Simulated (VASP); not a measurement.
# Y16C (a cell with a defect) in VASP: relaxation of the atoms with PBE

Aim: the relaxation of the atoms of Y16C (a cell with a defect) with PBE.

All numbers are computed with VASP 6.6.1; they aren't measurements. Logs are shortened: lines on timing, memory, paths and dates and some standing lists are left out, and cuts for length are marked.

### Step 1. The cell of the first run

The cell holds a defect, 17 atoms: a = 7.300 Å, b = 6.322 Å, c = 11.468 Å, α = 90.00°, β = 90.00°, γ = 90.00°.

### Step 2. Relaxation of the atoms, PBE

Input file INCAR:

```
PREC     = Accurate       # precision mode
ENCUT    = 520            # plane-wave cutoff, eV
EDIFF    = 1E-6           # SCF threshold, eV
ISMEAR   = 0              # smearing method
SIGMA    = 0.1            # smearing width, eV
LREAL    = Auto         
LASPH    = True           # aspherical terms in the spheres
NELM     = 100            # most SCF steps
ALGO     = Normal         # electronic algorithm
ISIF     = 2              # what is computed and relaxed
LWAVE    = False          # write WAVECAR
LCHARG   = False          # write CHGCAR
GGA      = PE             # functional
IBRION   = 2              # ionic algorithm
NSW      = 80             # ionic steps
EDIFFG   = -0.03          # ionic threshold
KPAR     = 4
```

Input file KPOINTS:

```
regular mesh
0
Gamma
  3 3 2
```

Input file POSCAR:

```
Y16C
1.0
   -3.6500000000     -6.3219850000      0.0000000000
    5.4750000000     -3.1609930000      0.0000000000
    0.0000000000      0.0000000000     11.4683000000
Y C
16 1
Direct
    0.7500000000      0.5000000000      0.0000000000
    0.5000000000      0.3333333000      0.2500000000
    0.7500000000      0.5000000000      0.5000000000
    0.5000000000      0.3333333000      0.7500000000
    0.5000000000      0.0000000000      0.0000000000
    0.2500000000      0.8333333000      0.2500000000
    0.5000000000      0.0000000000      0.5000000000
    0.2500000000      0.8333333000      0.7500000000
    0.2500000000      0.5000000000      0.0000000000
    0.0000000000      0.3333333000      0.2500000000
    0.2500000000      0.5000000000      0.5000000000
    0.0000000000      0.3333333000      0.7500000000
    0.0000000000      0.0000000000      0.0000000000
    0.7500000000      0.8333333000      0.2500000000
    0.0000000000      0.0000000000      0.5000000000
    0.7500000000      0.8333333000      0.7500000000
    0.2562571000      0.4997417000      0.1890389000
```

Potentials or basis: VASP PAW PBE potentials, release 64 (Y_sv, C).

The run is started by

```console
> cat potpaw_PBE.64/Y_sv/POTCAR potpaw_PBE.64/C/POTCAR > POTCAR
> mpirun -np 4 vasp_std > vasp.out
```

OUTCAR:

```text
PREC = Accurate
   ENCUT = 520
   EDIFF = 1E-6
   ISMEAR = 0
   LREAL = Auto
   LASPH = True
   NELM = 100
   ISIF = 2
   GGA = PE
   IBRION = 2
   NSW = 80
   EDIFFG = -0.03

 ion  position               nearest neighbor table
   1  0.750  0.500  0.000-  14 3.56  16 3.56  10 3.56  12 3.56   2 3.56   4 3.56   9 3.65   9 3.65
                            13 3.65   5 3.65  13 3.65   5 3.65
   2  0.500  0.333  0.250-  17 2.18   7 3.56   5 3.56  11 3.56   9 3.56   3 3.56   1 3.56  10 3.65
                            10 3.65  14 3.65   6 3.65  14 3.65   6 3.65
   3  0.750  0.500  0.500-  14 3.56  16 3.56  10 3.56  12 3.56   2 3.56   4 3.56  11 3.65  11 3.65
                            15 3.65   7 3.65  15 3.65   7 3.65
   4  0.500  0.333  0.750-   5 3.56   7 3.56   9 3.56  11 3.56   1 3.56   3 3.56  12 3.65  12 3.65
                            16 3.65   8 3.65  16 3.65   8 3.65
   5  0.500  0.000  0.000-   2 3.56   4 3.56  14 3.56  16 3.56   6 3.56   8 3.56  13 3.65  13 3.65
                             1 3.65   9 3.65   9 3.65   1 3.65
   6  0.250  0.833  0.250-  17 2.22  11 3.56   9 3.56  15 3.56  13 3.56   7 3.56   5 3.56  14 3.65
                            14 3.65   2 3.65  10 3.65  10 3.65   2 3.65
   7  0.500  0.000  0.500-   2 3.56   4 3.56  14 3.56  16 3.56   6 3.56   8 3.56  15 3.65  15 3.65
                             3 3.65  11 3.65  11 3.65   3 3.65
   8  0.250  0.833  0.750-   9 3.56  11 3.56  13 3.56  15 3.56   5 3.56   7 3.56  16 3.65  16 3.65
                             4 3.65  12 3.65  12 3.65   4 3.65
   9  0.250  0.500  0.000-  17 2.17   8 3.56   6 3.56   4 3.56   2 3.56  12 3.56  10 3.56   1 3.65
                             1 3.65   5 3.65  13 3.65  13 3.65   5 3.65
  10  0.000  0.333  0.250-  17 2.26  15 3.56  13 3.56   3 3.56   1 3.56  11 3.56   9 3.56   2 3.65
                             2 3.65   6 3.65  14 3.65  14 3.65   6 3.65
  11  0.250  0.500  0.500-   6 3.56   8 3.56   2 3.56   4 3.56  10 3.56  12 3.56   3 3.65   3 3.65
                             7 3.65  15 3.65  15 3.65   7 3.65
  12  0.000  0.333  0.750-  13 3.56  15 3.56   1 3.56   3 3.56   9 3.56  11 3.56   4 3.65   4 3.65
                             8 3.65  16 3.65  16 3.65   8 3.65
  13  0.000  0.000  0.000-  10 3.56  12 3.56   6 3.56   8 3.56  14 3.56  16 3.56   5 3.65   5 3.65
                             9 3.65   1 3.65   9 3.65   1 3.65
  14  0.750  0.833  0.250-   1 3.56   3 3.56   5 3.56   7 3.56  13 3.56  15 3.56   6 3.65   6 3.65
                            10 3.65   2 3.65  10 3.65   2 3.65
  15  0.000  0.000  0.500-  10 3.56  12 3.56   6 3.56   8 3.56  14 3.56  16 3.56   7 3.65   7 3.65
                            11 3.65   3 3.65  11 3.65   3 3.65
  16  0.750  0.833  0.750-   1 3.56   3 3.56   5 3.56   7 3.56  13 3.56  15 3.56   8 3.65   8 3.65
                            12 3.65   4 3.65  12 3.65   4 3.65
  17  0.256  0.500  0.189-   9 2.17   2 2.18   6 2.22  10 2.26

  LATTYP: Found a simple orthorhombic cell.
 ALAT       =     6.3219855857
 B/A-ratio  =     1.1547004518
 C/A-ratio  =     1.8140345062

  Lattice vectors:

[... 176 lines left out ...]
 conjugate gradient relaxation of ions
 non-spin polarized calculation
 Gauss-broadening in eV      SIGMA  =   0.10
  energy-cutoff  :      520.00
  volume of cell :      529.27
 maximum number of plane-waves:     14281
 NGX is ok and might be reduce to    54

--------------------------------------- Ionic step        1  -------------------------------------------

 number of electron     180.0000000 magnetization

 Free energy of the ion-electron system (eV)
  ---------------------------------------------------
  ext. energy  EPLUGINS =         0.00000000
  ---------------------------------------------------
  free energy    TOTEN  =      -111.58012797 eV

  energy without entropy =     -111.46372347  energy(sigma->0) =     -111.52192572

------------------------ aborting loop because EDIFF is reached ----------------------------------------

  FORCE on cell =-STRESS in cart. coord.  units (eV):
  Direction    XX          YY          ZZ          XY          YZ          ZX
  --------------------------------------------------------------------------------------
  -------------------------------------------------------------------------------------
  Total        5.3008685      4.2721990      2.3788508      0.2209311     -0.4137845     -0.2211440
  in kB       16.0465704     12.9326247      7.2011591      0.6687936     -1.2525914     -0.6694379
  external PRESSURE =      12.0601181 kB  Pullay stress =       0.0000000 kB
[... 134 lines left out ...]
  FREE ENERGIE OF THE ION-ELECTRON SYSTEM (eV)
  ---------------------------------------------------
  free  energy   TOTEN  =      -111.7321170956 eV

  energy  without entropy=     -111.6167842269  energy(sigma->0) =     -111.67445066

[... ionic steps 4 to 27 ...]

--------------------------------------- Ionic step       28  -------------------------------------------

 number of electron     180.0000001 magnetization

------------------------ aborting loop because EDIFF is reached ----------------------------------------
[... 97 lines left out ...]
--------------------------------------- Ionic step       30  -------------------------------------------

 number of electron     180.0000002 magnetization

 Free energy of the ion-electron system (eV)
  ---------------------------------------------------
  ext. energy  EPLUGINS =         0.00000000
  ---------------------------------------------------
  free energy    TOTEN  =      -111.89085660 eV

  energy without entropy =     -111.75168294  energy(sigma->0) =     -111.82126977

 E-fermi :   3.0373     XC(G=0):  -9.4676

 val. band max:        3.0361950401   @ k =   0.0000   0.0000   0.5000
 cond. band min:       3.0451797588   @ k =  -0.3333   0.3333   0.5000
 fundamental gap:      0.0089847186
 Fermi energy:         3.0372863720

 k-point     1 :       0.0000    0.0000    0.0000
  band No.  band energies     occupation
      1     -39.7031      2.00000
      2     -39.6906      2.00000
      3     -39.6596      2.00000
      4     -39.6541      2.00000
      5     -39.6205      2.00000
      6     -39.6164      2.00000
[... 1039 lines left out ...]
    101       4.0522      0.00000
    102       4.0865      0.00000
 [bands above 102 left out]

------------------------ aborting loop because EDIFF is reached ----------------------------------------

  FORCE on cell =-STRESS in cart. coord.  units (eV):
  Direction    XX          YY          ZZ          XY          YZ          ZX
  --------------------------------------------------------------------------------------
  -------------------------------------------------------------------------------------
  Total        2.7022420      3.1552547     -1.9477963      0.3725205      0.0021948     -0.0105343
  in kB        8.1801156      9.5514568     -5.8962888      1.1276788      0.0066441     -0.0318889
  external PRESSURE =       3.9450945 kB  Pullay stress =       0.0000000 kB
[... 32 lines left out ...]
  FREE ENERGIE OF THE ION-ELECTRON SYSTEM (eV)
  ---------------------------------------------------
  free  energy   TOTEN  =      -111.8908566013 eV

  energy  without entropy=     -111.7516829370  energy(sigma->0) =     -111.82126977

 reached required accuracy - stopping structural energy minimisation
```

CONTCAR:

```text
Y16C
   1.00000000000000
    -3.6499999999999999   -6.3219849999999997    0.0000000000000000
     5.4749999999999996   -3.1609929999999999    0.0000000000000000
     0.0000000000000000    0.0000000000000000   11.4682999999999993
  Y               C
    16     1
Direct
     0.7502768054193646    0.4987530873988170    0.9868759306186053
     0.5201664867920347    0.3253135475778936    0.2467764965494724
     0.7502318044183318    0.4999158211984240    0.5063765097277679
     0.4955064556116594    0.3336982623811369    0.7465569014554206
     0.5055890770948200    0.9993822707164118    0.9903481068171088
     0.2504954978221447    0.8616444875859629    0.2472441283209696
[... 9 lines left out ...]
     0.7504352485977109    0.8394259846521771    0.7462998896509144
     0.2503832254152934    0.5013023549732637    0.2443662425875754

  0.00000000E+00  0.00000000E+00  0.00000000E+00
  0.00000000E+00  0.00000000E+00  0.00000000E+00
  0.00000000E+00  0.00000000E+00  0.00000000E+00
  0.00000000E+00  0.00000000E+00  0.00000000E+00
  0.00000000E+00  0.00000000E+00  0.00000000E+00
  0.00000000E+00  0.00000000E+00  0.00000000E+00
[... 9 lines left out ...]
  0.00000000E+00  0.00000000E+00  0.00000000E+00
  0.00000000E+00  0.00000000E+00  0.00000000E+00
```

Wall time 83 min (4 MPI ranks of Intel Xeon 6975P-C (Granite Rapids), shared host); peak memory 0.83 GiB.

Results:

```yaml
Free_energy: -111.8909 eV
Energy_gained_by_relaxing: 18.3 meV/atom
Ionic_steps: 30
Pressure_after_relaxing: 0.4 GPa
Largest_force_after_relaxing: 0.023 eV/Å
Band_gap_on_the_k_mesh: zero (bands 90 and 91 overlap by 0.19 eV)
```

Forces in eV/Å, atoms in the order of the input:
```
Y    0.001 -0.003 -0.023
Y   -0.017 -0.007 -0.009
Y   -0.002 -0.001  0.002
Y    0.006  0.005  0.000
Y    0.002  0.007 -0.006
Y    0.011 -0.004 -0.012
Y    0.000  0.001 -0.004
Y    0.003  0.000  0.010
Y    0.003 -0.003 -0.001
Y   -0.002  0.009 -0.009
Y   -0.004  0.002  0.010
Y   -0.002 -0.007  0.002
Y   -0.007 -0.006 -0.004
Y   -0.006  0.006  0.013
Y   -0.001 -0.003 -0.004
Y    0.005  0.000  0.018
C    0.010  0.003  0.018
```

Step by step:
```csv
step,energy change (eV),largest force (eV/Å),pressure (GPa)
1,0.0000,1.1134,1.21
2,-0.1327,0.3227,0.87
3,-0.1520,0.3527,0.71
4,-0.1813,0.2655,0.67
5,-0.1978,0.3011,0.62
6,-0.2121,0.2107,0.68
7,-0.2152,0.1570,0.73
8,-0.2213,0.1047,0.71
9,-0.2306,0.2298,0.65
10,-0.2359,0.1590,0.64
11,-0.2439,0.2383,0.60
12,-0.2490,0.2250,0.59
13,-0.2611,0.2147,0.57
14,-0.2682,0.3427,0.54
15,-0.2718,0.3045,0.52
16,-0.2757,0.2554,0.50
17,-0.2779,0.2291,0.46
18,-0.2850,0.1904,0.44
19,-0.2972,0.1536,0.38
20,-0.2984,0.1993,0.35
21,-0.3029,0.0838,0.36
22,-0.3043,0.1252,0.37
23,-0.3063,0.0797,0.39
24,-0.3072,0.0744,0.41
25,-0.3085,0.0400,0.39
26,-0.3091,0.0489,0.37
27,-0.3101,0.0335,0.38
28,-0.3103,0.0518,0.39
29,-0.3107,0.0439,0.40
30,-0.3107,0.0234,0.39
```

Final structure:
```yaml
crystal:
  lattice:
    - [-3.65000, -6.32198, 0.00000]
    - [5.47500, -3.16099, 0.00000]
    - [0.00000, 0.00000, 11.46830]
  atoms:
    - { symbol: Y, position: [0.75028, 0.49875, 0.98688] }
    - { symbol: Y, position: [0.52017, 0.32531, 0.24678] }
    - { symbol: Y, position: [0.75023, 0.49992, 0.50638] }
    - { symbol: Y, position: [0.49551, 0.33370, 0.74656] }
    - { symbol: Y, position: [0.50559, 0.99938, 0.99035] }
    - { symbol: Y, position: [0.25050, 0.86164, 0.24724] }
    - { symbol: Y, position: [0.50517, 0.99991, 0.50283] }
    - { symbol: Y, position: [0.25047, 0.82569, 0.74610] }
    - { symbol: Y, position: [0.25026, 0.49929, 0.02435] }
    - { symbol: Y, position: [0.98052, 0.32514, 0.24683] }
    - { symbol: Y, position: [0.25030, 0.49947, 0.46802] }
    - { symbol: Y, position: [0.00525, 0.33380, 0.74644] }
    - { symbol: Y, position: [0.99513, 0.99954, 0.99026] }
    - { symbol: Y, position: [0.75057, 0.82434, 0.24653] }
    - { symbol: Y, position: [0.99551, 0.99979, 0.50284] }
    - { symbol: Y, position: [0.75044, 0.83943, 0.74630] }
    - { symbol: C, position: [0.25038, 0.50130, 0.24437] }
```

Levels at points of the mesh, in eV from the Fermi level:
```
           k point  band 88  band 89  band 90  band 91  band 92  band 93
(0.00, 0.00, 0.00)    -0.11    -0.07     0.01     0.10     0.15     0.15
(0.00, 0.00, 0.50)    -0.23    -0.23    -0.10    -0.03    -0.01     0.00
```
